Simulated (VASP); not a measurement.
Write the native input for VASP 6.6.1 that does the following.

- Task: relaxation of the atoms
- Functional: PBEsol
- Potentials or basis: VASP PAW PBE potentials, release 64 (Co)
- Cutoff: 520 eV
- k mesh: 12 × 12 × 1
- Occupations: gaussian, width 0.1 eV
- Spin: collinear spin, ferromagnetic start
- Starting moments: [1.8, 1.8, 1.8, 1.8] μB
- Dipole correction: yes
- Atoms held fixed (from 0): [0, 1]
- Further INCAR settings: ALGO = Normal; EDIFF = 1e-06; IBRION = 2; EDIFFG = -0.03; NSW = 90

The structure of Co lies in POSCAR:

```
Co
1.0
    2.4564222948      0.0000000000      0.0000000000
   -1.2282111474      2.1273241097      0.0000000000
    0.0000000000      0.0000000000     22.9541203994
Co
4
Selective dynamics
Direct
    0.6666666667      0.3333333333      0.3703038867  F F F
    0.3333333333      0.6666666667      0.4567679622  F F F
    0.6666666667      0.3333333333      0.5432320378  T T T
    0.3333333333      0.6666666667      0.6296961133  T T T
```

One way to write it, as run:

INCAR

```
  ALGO = Normal
  DIPOL = 0.5 0.5 0.500
  EDIFF = 1E-6
  EDIFFG = -0.03
  ENCUT = 520
  GGA = PS
  IBRION = 2
  IDIPOL = 3
  ISIF = 2
  ISMEAR = 0
  ISPIN = 2
  KPAR = 2
  LASPH = T
  LCHARG = F
  LDIPOL = T
  LMAXMIX = 4
  LORBIT = 11
  LREAL = F
  LWAVE = F
  MAGMOM = 1.8 1.8 1.8 1.8
  NELM = 150
  NSW = 90
  PREC = Accurate
  SIGMA = 0.1
```

KPOINTS

```
k-points
0
Gamma
  12 12 1
```

Potentials or basis: VASP PAW PBE potentials, release 64 (Co).

Command:

```bash
$ cat potpaw_PBE.64/Co/POTCAR > POTCAR
$ mpirun -np 2 vasp_std > vasp.out
```

Results of the run:

```json
{
 "Energy gained by relaxing": "4.7 meV/atom",
 "Ionic steps": "3",
 "Net moment": "6.66 μB per cell",
 "Site moments": "Co +1.71, +1.65, +1.64, +1.69 μB",
 "Valence electrons inside the program's atomic spheres": "Co 8.17, 8.34, 8.38, 8.21"
}
```

Wall time 5.2 min on 2 MPI ranks on Intel(R) Xeon(R) Platinum 8488C (Sapphire Rapids), on a shared host, peak memory 0.32 GiB a rank.
